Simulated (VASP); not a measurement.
# AlGa3N4 (P-4m2) in VASP: further runs, part 2 of 2

VASP 6.6.1.

## 4. Single point, r2SCAN

The input, POSCAR:

```
AlGa3N4
1.0
    3.1598455348      0.0000000000      0.0000000000
    0.0000000000      3.1598455348      0.0000000000
    0.0000000000      0.0000000000      8.9185800620
Al N Ga
1 4 3
Direct
    0.0000000000      0.0000000000      0.0000000000
    0.0000000000      0.5000000000      0.1176249734
    0.5000000000      0.0000000000      0.3730883803
    0.0000000000      0.5000000000      0.6269116197
    0.5000000000      0.0000000000      0.8823750266
    0.5000000000      0.5000000000      0.2459069663
    0.0000000000      0.0000000000      0.5000000000
    0.5000000000      0.5000000000      0.7540930337
```

The input, INCAR.step1:

```
PREC = Accurate ; ENCUT = 660
ISMEAR = -1 ; SIGMA = 0.02
LREAL = False ; LASPH = True
NELM = 120 ; NBANDS = 41
GGA = PE ; ALGO = Normal
EDIFF = 1E-5 ; LWAVE = True
LCHARG = False ; GGA_COMPAT = False
```

The input, INCAR.step2:

```
PREC = Accurate ; ENCUT = 660
EDIFF = 1E-6 ; ISMEAR = -1
SIGMA = 0.02 ; LREAL = False
LASPH = True ; NELM = 120
ALGO = Normal ; ISIF = 2
LWAVE = False ; LCHARG = False
METAGGA = R2SCAN ; LMIXTAU = True
NBANDS = 41 ; ISTART = 1
GGA_COMPAT = False
```

The input, KPOINTS:

```
Automatic mesh
0
Gamma
  8 8 4
```

Potentials or basis: VASP PAW PBE potentials, release 64 (Al, N, Ga_d).

Launch:

```sh
cat potpaw_PBE.64/Al/POTCAR potpaw_PBE.64/N/POTCAR potpaw_PBE.64/Ga_d/POTCAR > POTCAR
cp INCAR.step1 INCAR
mpirun -np 1 vasp_std > vasp.out
cp INCAR.step2 INCAR
mpirun -np 1 vasp_std > vasp.out
```

OUTCAR:

```text
PREC = Accurate
   ENCUT = 660
   EDIFF = 1E-6
   ISMEAR = -1
   LREAL = False
   LASPH = True
   NELM = 120
   ISIF = 2
   METAGGA = R2SCAN
   ISTART = 1

 ion  position               nearest neighbor table
   1  0.000  0.000  0.000-   2 1.90   5 1.90   2 1.90   5 1.90   6 3.13   6 3.13   8 3.13   8 3.13
                             6 3.13   8 3.13   6 3.13   8 3.13
   2  0.000  0.500  0.118-   1 1.90   1 1.90   6 1.95   6 1.95
   3  0.500  0.000  0.373-   7 1.94   7 1.94   6 1.94   6 1.94
   4  0.000  0.500  0.627-   7 1.94   7 1.94   8 1.94   8 1.94
   5  0.500  0.000  0.882-   1 1.90   1 1.90   8 1.95   8 1.95
   6  0.500  0.500  0.246-   3 1.94   3 1.94   2 1.95   2 1.95   1 3.13   1 3.13   1 3.13   1 3.13

   7  0.000  0.000  0.500-   3 1.94   4 1.94   4 1.94   3 1.94
   8  0.500  0.500  0.754-   4 1.94   4 1.94   5 1.95   5 1.95   1 3.13   1 3.13   1 3.13   1 3.13

  LATTYP: Found a simple tetragonal cell.
 ALAT       =     3.1598455348
 C/A-ratio  =     2.8224734291

  Lattice vectors:

 A1 = (   3.1598455348,   0.0000000000,   0.0000000000)
 A2 = (   0.0000000000,   3.1598455348,   0.0000000000)
 A3 = (   0.0000000000,   0.0000000000,   8.9185800620)

Analysis of symmetry for initial positions (statically):
=====================================================================
 Subroutine PRICEL returns:
 Original cell was already a primitive cell.

 Routine SETGRP: Setting up the symmetry group for a
 simple tetragonal supercell.

 Subroutine GETGRP returns: Found  8 space group operations
 (whereof  8 operations were pure point group operations)
 out of a pool of 16 trial point group operations.

The static configuration has the point symmetry D_2d.

Analysis of symmetry for dynamics (positions and initial velocities):
=====================================================================
 Subroutine PRICEL returns:
 Original cell was already a primitive cell.

 Routine SETGRP: Setting up the symmetry group for a
 simple tetragonal supercell.

 Subroutine GETGRP returns: Found  8 space group operations
 (whereof  8 operations were pure point group operations)
 out of a pool of 16 trial point group operations.

The dynamic configuration has the point symmetry D_2d.

 Subroutine INISYM returns: Found  8 space group operations
 (whereof  8 operations are pure point group operations),
 and found     1 'primitive' translations

----------------------------------------------------------------------------------------

                                     Primitive cell

  volume of cell :      89.0487

  direct lattice vectors                    reciprocal lattice vectors
     3.159845535  0.000000000  0.000000000     0.316471166  0.000000000  0.000000000
     0.000000000  3.159845535  0.000000000     0.000000000  0.316471166  0.000000000
     0.000000000  0.000000000  8.918580062     0.000000000  0.000000000  0.112125472

  length of vectors
     3.159845535  3.159845535  8.918580062     0.316471166  0.316471166  0.112125472

  position of ions in fractional coordinates (direct lattice)
     0.000000000  0.000000000  0.000000000
     0.000000000  0.500000000  0.117624973
     0.500000000  0.000000000  0.373088380
[... 47 lines left out ...]
  0.250000  0.000000  0.000000      4.000000
  0.375000  0.000000  0.000000      4.000000
  0.500000  0.000000  0.000000      2.000000
  0.125000  0.125000  0.000000      4.000000
[... 16 lines left out ...]
  0.375000  0.125000  0.250000     16.000000
  0.500000  0.125000  0.250000      8.000000
 [... further k-points ...]
   k-points           NKPTS =     45   k-points in BZ     NKDIM =     45   number of bands    NBANDS=     41
   number of dos      NEDOS =    301   number of ions     NIONS =      8
   total plane-waves  NPLWV =  62720
   dimension x,y,z NGX =    28 NGY =   28 NGZ =   80
   dimension x,y,z NGXF=    56 NGYF=   56 NGZF=  160
   ions per type =               1   4   3
   NGX,Y,Z   is equivalent  to a cutoff of  14.73, 14.73, 14.91 a.u.
   NGXF,Y,Z  is equivalent  to a cutoff of  29.46, 29.46, 29.82 a.u.
 SYSTEM =  unknown system
   PREC   = accura    normal or accurate (medium, high low for compatibility)
   ISTART =      1    job   : 0-new  1-cont  2-samecut
   ICHARG =      0    charge: 1-file 2-atom 10-const
   ISPIN  =      1    spin polarized calculation?
   LNONCOLLINEAR =      F non collinear calculations
   LSORBIT =      F    spin-orbit coupling
   LASPH  =      T    aspherical Exc in radial PAW
   ENCUT  =  660.0 eV  48.51 Ry    6.96 a.u.   6.62  6.62 18.68*2*pi/ulx,y,z
   NELM   =    120;   NELMIN=  2; NELMDL=  0     # of ELM steps
   EDIFF  = 0.1E-05   stopping-criterion for ELM
   LREAL  =      F    real-space projection
   EDIFFG = 0.1E-04   stopping-criterion for IOM
   NSW    =      0    number of steps for IOM
   IBRION =     -1    ionic relax: 0-MD 1-quasi-New 2-CG
   NFREE  =      0    steps in history (QN), initial steepest desc. (CG)
   ISIF   =      2    stress and relaxation
   ISYM   =      2    0-nonsym 1-usesym 2-fastsym
   POTIM  = 0.5000    time-step for ionic-motion
   TEBEG  =    0.0;   TEEND  =   0.0 temperature during run
   PSTRESS=    0.0 pullay stress
   NELECT =      62.0000    total number of electrons
   NUPDOWN=      -1.0000    fix difference up-down
   EMIN   =  10.00;   EMAX   =-10.00  energy-range for DOS
   EFERMI =   0.00;   METHOD = LEGACY
   ISMEAR =    -1;   SIGMA  =   0.02  broadening in eV -4-tet -1-fermi 0-gaus
   EFERMI_NEDOS =   21; number of points for ismear=-14 and -15
   IALGO  =     38    algorithm
   IMIX   =      4    mixing-type and parameters
     AMIX     =   0.40;   BMIX     =  1.00
     AMIX_MAG =   1.60;   BMIX_MAG =  1.00
  volume/ion in A,a.u.               =      11.13        75.12
  Fermi-wavevector in a.u.,A,eV,Ry     =   1.450985  2.741964 28.645127  2.105357
  Thomas-Fermi vector in A             =   2.568534
   LORBIT       =      0    0 simple, 1 ext, 2 COOP (PROOUT), +10 PAW based schemes
   METAGGA = R2SCAN    functional components
   LHFCALC =     F    Hartree Fock is set to
   AEXX    =    0.0000 exact exchange contribution
   IVDW    =     0    specifies the selected vdW correction
   LEPSILON=     F    determine dielectric tensor
   LRPA    =     F    only Hartree local field effects (RPA)
 non-spin polarized calculation
  energy-cutoff  :      660.00
  volume of cell :       89.05
 maximum number of plane-waves:      3470
 NGX is ok and might be reduce to    28
   NGX = 13   NGY = 13   NGZ = 37

 number of electron      62.0000015 magnetization

 Free energy of the ion-electron system (eV)
  ---------------------------------------------------
  ext. energy  EPLUGINS =         0.00000000
  ---------------------------------------------------
  free energy    TOTEN  =       -84.85955219 eV

  energy without entropy =      -84.85955219  energy(sigma->0) =      -84.85955219

 E-fermi :   5.7318     XC(G=0): -12.3811

 val. band max:        5.2716472896   @ k =   0.0000   0.0000   0.0000
 cond. band min:       7.9799420684   @ k =   0.0000   0.0000   0.0000
 fundamental gap:      2.7082947788
 Fermi energy:         5.7318197870

 k-point     1 :       0.0000    0.0000    0.0000
  band No.  band energies     occupation
      1     -11.3195      2.00000
      2     -10.5451      2.00000
      3     -10.5176      2.00000
      4      -9.7639      2.00000
      5      -8.3681      2.00000
      6      -8.3681      2.00000
[... 1045 lines left out ...]
     40      15.9001      0.00000
     41      16.0785      0.00000

 [... further k-points ...]

------------------------ aborting loop because EDIFF is reached ----------------------------------------

  FORCE on cell =-STRESS in cart. coord.  units (eV):
  Direction    XX          YY          ZZ          XY          YZ          ZX
  --------------------------------------------------------------------------------------
  -------------------------------------------------------------------------------------
  Total        0.4108951      0.4108951      0.4026801      0.0000000      0.0000000      0.0000000
  in kB        7.3928883      7.3928883      7.2450822      0.0000000      0.0000000      0.0000000
  external PRESSURE =       7.3436196 kB  Pullay stress =       0.0000000 kB

 VOLUME and BASIS-vectors are now :
 -----------------------------------------------------------------------------
  energy-cutoff  :      660.00
  volume of cell :       89.05
      direct lattice vectors                 reciprocal lattice vectors
     3.159845535  0.000000000  0.000000000     0.316471166  0.000000000  0.000000000
     0.000000000  3.159845535  0.000000000     0.000000000  0.316471166  0.000000000
     0.000000000  0.000000000  8.918580062     0.000000000  0.000000000  0.112125472

 POSITION                                       TOTAL-FORCE (eV/Angst)
 -----------------------------------------------------------------------------------
      0.00000      0.00000      0.00000         0.000000     -0.000000      0.000000
      0.00000      1.57992      1.04905        -0.000000     -0.000000     -0.090028
      1.57992      0.00000      3.32742         0.000000     -0.000000     -0.000163
      0.00000      1.57992      5.59116         0.000000     -0.000000      0.000163
      1.57992      0.00000      7.86953         0.000000     -0.000000      0.090028
      1.57992      1.57992      2.19314         0.000000      0.000000      0.005358
      0.00000      0.00000      4.45929         0.000000     -0.000000      0.000000
      1.57992      1.57992      6.72544         0.000000     -0.000000     -0.005358
 -----------------------------------------------------------------------------------
    total drift:                                0.000000      0.000000     -0.000000

  FREE ENERGIE OF THE ION-ELECTRON SYSTEM (eV)
  ---------------------------------------------------
  free  energy   TOTEN  =       -84.8595521868 eV

  energy  without entropy=      -84.8595521868  energy(sigma->0) =      -84.85955219
```

Run time: 9.8 min. Hardware: 1 thread of Oxide Virtual Turin-like, shared host; peak memory 0.35 GiB.

Results:

```
Free energy            : -84.8596 eV
Pressure               : 0.7 GPa
Largest force          : 0.090 eV/Å
Band gap on the k mesh : 2.71 eV
```

Forces on the atoms (eV/Å):
```
Al   0.000  0.000  0.000
N    0.000  0.000 -0.090
N    0.000  0.000  0.000
N    0.000  0.000  0.000
N    0.000  0.000  0.090
Ga   0.000  0.000  0.005
Ga   0.000  0.000  0.000
Ga   0.000  0.000 -0.005
```

Caveat: the PAW data sets were made with another functional, which shifts forces and pressure a little.

## 5. Single point, r2SCAN

POSCAR is that of step 4.

The input, INCAR.step1:

```
SYSTEM = AlGa3N4
PREC = Accurate
ENCUT = 660
ISMEAR = 0
SIGMA = 0.01
LREAL = .False.
LASPH = .True.
NELM = 120
NBANDS = 41
GGA = PE
ALGO = Normal
EDIFF = 1E-5
LWAVE = .True.
LCHARG = .False.
GGA_COMPAT = .False.
```

The input, INCAR.step2:

```
SYSTEM = AlGa3N4
PREC = Accurate
ENCUT = 660
EDIFF = 1E-6
ISMEAR = 0
SIGMA = 0.01
LREAL = .False.
LASPH = .True.
NELM = 120
ALGO = Normal
ISIF = 2
LWAVE = .False.
LCHARG = .False.
METAGGA = R2SCAN
LMIXTAU = .True.
NBANDS = 41
ISTART = 1
GGA_COMPAT = .False.
```

The input, KPOINTS:

```
Automatic mesh
0
Gamma
  8 8 4
  0 0 0
```

Potentials or basis: VASP PAW PBE potentials, release 64 (Al, N, Ga_d).

Launch:

```sh
cat potpaw_PBE.64/Al/POTCAR potpaw_PBE.64/N/POTCAR potpaw_PBE.64/Ga_d/POTCAR > POTCAR
cp INCAR.step1 INCAR
mpirun -np 1 vasp_std > vasp.out
cp INCAR.step2 INCAR
mpirun -np 1 vasp_std > vasp.out
```

OUTCAR:

```text
SYSTEM = AlGa3N4
   PREC = Accurate
   ENCUT = 660
   EDIFF = 1E-6
   ISMEAR = 0
   LREAL = .False.
   LASPH = .True.
   NELM = 120
   ISIF = 2
   METAGGA = R2SCAN
   ISTART = 1

 ion  position               nearest neighbor table
   1  0.000  0.000  0.000-   2 1.90   5 1.90   2 1.90   5 1.90   6 3.13   6 3.13   8 3.13   8 3.13
                             6 3.13   8 3.13   6 3.13   8 3.13
   2  0.000  0.500  0.118-   1 1.90   1 1.90   6 1.95   6 1.95
   3  0.500  0.000  0.373-   7 1.94   7 1.94   6 1.94   6 1.94
   4  0.000  0.500  0.627-   7 1.94   7 1.94   8 1.94   8 1.94
   5  0.500  0.000  0.882-   1 1.90   1 1.90   8 1.95   8 1.95
   6  0.500  0.500  0.246-   3 1.94   3 1.94   2 1.95   2 1.95   1 3.13   1 3.13   1 3.13   1 3.13

   7  0.000  0.000  0.500-   3 1.94   4 1.94   4 1.94   3 1.94
   8  0.500  0.500  0.754-   4 1.94   4 1.94   5 1.95   5 1.95   1 3.13   1 3.13   1 3.13   1 3.13

  LATTYP: Found a simple tetragonal cell.
 ALAT       =     3.1598455348
 C/A-ratio  =     2.8224734291

  Lattice vectors:

 A1 = (   3.1598455348,   0.0000000000,   0.0000000000)
 A2 = (   0.0000000000,   3.1598455348,   0.0000000000)
 A3 = (   0.0000000000,   0.0000000000,   8.9185800620)

Analysis of symmetry for initial positions (statically):
[... 198 lines left out ...]
      4      -9.7639      2.00000
      5      -8.3681      2.00000
      6      -8.3681      2.00000
[... 1045 lines left out ...]
     40      15.9001      0.00000
     41      16.0785      0.00000

 [... further k-points ...]

------------------------ aborting loop because EDIFF is reached ----------------------------------------

  FORCE on cell =-STRESS in cart. coord.  units (eV):
  Direction    XX          YY          ZZ          XY          YZ          ZX
  --------------------------------------------------------------------------------------
  -------------------------------------------------------------------------------------
  Total        0.4108951      0.4108951      0.4026802      0.0000000      0.0000000      0.0000000
  in kB        7.3928887      7.3928887      7.2450836      0.0000000      0.0000000      0.0000000
  external PRESSURE =       7.3436203 kB  Pullay stress =       0.0000000 kB

 VOLUME and BASIS-vectors are now :
 -----------------------------------------------------------------------------
  energy-cutoff  :      660.00
  volume of cell :       89.05
      direct lattice vectors                 reciprocal lattice vectors
     3.159845535  0.000000000  0.000000000     0.316471166  0.000000000  0.000000000
     0.000000000  3.159845535  0.000000000     0.000000000  0.316471166  0.000000000
     0.000000000  0.000000000  8.918580062     0.000000000  0.000000000  0.112125472

 POSITION                                       TOTAL-FORCE (eV/Angst)
 -----------------------------------------------------------------------------------
      0.00000      0.00000      0.00000         0.000000      0.000000      0.000000
      0.00000      1.57992      1.04905         0.000000      0.000000     -0.090028
      1.57992      0.00000      3.32742         0.000000      0.000000     -0.000163
      0.00000      1.57992      5.59116        -0.000000      0.000000      0.000163
      1.57992      0.00000      7.86953         0.000000      0.000000      0.090028
      1.57992      1.57992      2.19314         0.000000     -0.000000      0.005358
      0.00000      0.00000      4.45929         0.000000      0.000000      0.000000
      1.57992      1.57992      6.72544         0.000000     -0.000000     -0.005358
 -----------------------------------------------------------------------------------
    total drift:                                0.000000      0.000000     -0.000000

  FREE ENERGIE OF THE ION-ELECTRON SYSTEM (eV)
  ---------------------------------------------------
  free  energy   TOTEN  =       -84.8595521868 eV

  energy  without entropy=      -84.8595521868  energy(sigma->0) =      -84.85955219
```

OUTCAR.step1:

```text
SYSTEM = AlGa3N4
   PREC = Accurate
   ENCUT = 660
   ISMEAR = 0
   LREAL = .False.
   LASPH = .True.
   NELM = 120
[... 1303 lines left out ...]
      1.57992      1.57992      2.19314        -0.000000     -0.000000     -0.022546
      0.00000      0.00000      4.45929        -0.000000      0.000000      0.000000
      1.57992      1.57992      6.72544        -0.000000      0.000000      0.022546
 -----------------------------------------------------------------------------------
    total drift:                                0.000000      0.000000     -0.000000

  FREE ENERGIE OF THE ION-ELECTRON SYSTEM (eV)
  ---------------------------------------------------
  free  energy   TOTEN  =       -51.2518911492 eV

  energy  without entropy=      -51.2518911492  energy(sigma->0) =      -51.25189115
```

Run time: 13 min. Hardware: 1 thread of Oxide Virtual Turin-like, shared host; peak memory 0.35 GiB.

Results:

```
Free energy            : -84.8596 eV
Pressure               : 0.7 GPa
Largest force          : 0.090 eV/Å
Band gap on the k mesh : 2.71 eV
```

Forces in eV/Å, atoms in the order of the input:
```
Al   0.000  0.000  0.000
N    0.000  0.000 -0.090
N    0.000  0.000  0.000
N    0.000  0.000  0.000
N    0.000  0.000  0.090
Ga   0.000  0.000  0.005
Ga   0.000  0.000  0.000
Ga   0.000  0.000 -0.005
```

Levels at points of the mesh, in eV from the valence-band top:
| k point | band 28 | band 29 | band 30 | band 31 | band 32 | band 33 | band 34 | band 35 |
| --- | --- | --- | --- | --- | --- | --- | --- | --- |
| (0.00, 0.00, 0.00) | -1.30 | -0.10 | 0.00 | 0.00 | 2.71 | 3.86 | 5.46 | 5.52 |
| (0.50, 0.00, 0.00) | -0.91 | -0.83 | -0.82 | -0.80 | 5.47 | 5.95 | 7.42 | 7.91 |
| (0.50, 0.50, 0.00) | -2.61 | -2.59 | -2.58 | -2.58 | 3.76 | 3.76 | 6.74 | 6.74 |
| (0.00, 0.00, 0.50) | -0.66 | -0.66 | -0.29 | -0.29 | 3.79 | 4.36 | 4.57 | 4.64 |
| (0.50, 0.00, 0.50) | -1.31 | -0.90 | -0.83 | -0.82 | 6.24 | 6.30 | 6.45 | 7.76 |
| (0.50, 0.50, 0.50) | -3.04 | -3.03 | -2.98 | -2.98 | 4.90 | 4.90 | 5.20 | 5.20 |

Caveat: the PAW data sets were made with another functional, which shifts forces and pressure a little.

## 6. The runs side by side

| level | cell | cutoff (eV) | smearing | gap on the mesh (eV) | pressure (GPa) | largest force (eV/Å) |
| --- | --- | --- | --- | --- | --- | --- |
| PBE | a = 3.160, b = 3.160, c = 8.919 Å, 8 atoms, atomic positions A | 600 | fermi-dirac 0.02 eV | 2.26 | 5.6 | 0.11 |
| PBE | a = 3.193, b = 3.193, c = 9.008 Å, 8 atoms, atomic positions B | 600 | fermi-dirac 0.02 eV | 2.05 | -0.1 | 0.03 |
| r2SCAN | a = 3.160, b = 3.160, c = 8.919 Å, 8 atoms, atomic positions A | 660 | fermi-dirac 0.02 eV | 2.71 | 0.7 | 0.09 |
| r2SCAN | a = 3.160, b = 3.160, c = 8.919 Å, 8 atoms, atomic positions A | 660 | gaussian 0.01 eV | 2.71 | 0.7 | 0.09 |

Alike in all rows: task single point; potentials or basis VASP PAW PBE potentials, release 64 (Al, N, Ga_d); no spin polarisation; k mesh 8 × 8 × 4.

On the cell as given the gap runs from 2.26 eV (PBE) to 2.71 eV (r2SCAN). The pressure there spans 0.7 GPa (r2SCAN) to 5.6 GPa (PBE); a positive pressure means that this level wants a larger cell, a negative one a smaller.

Caveats: the PAW data sets were made with another functional, which shifts forces and pressure a little (at least some runs); the cell stands under pressure (at least some runs).

Total energies depend on the potentials used, so only differences within one code and one set of settings carry meaning.
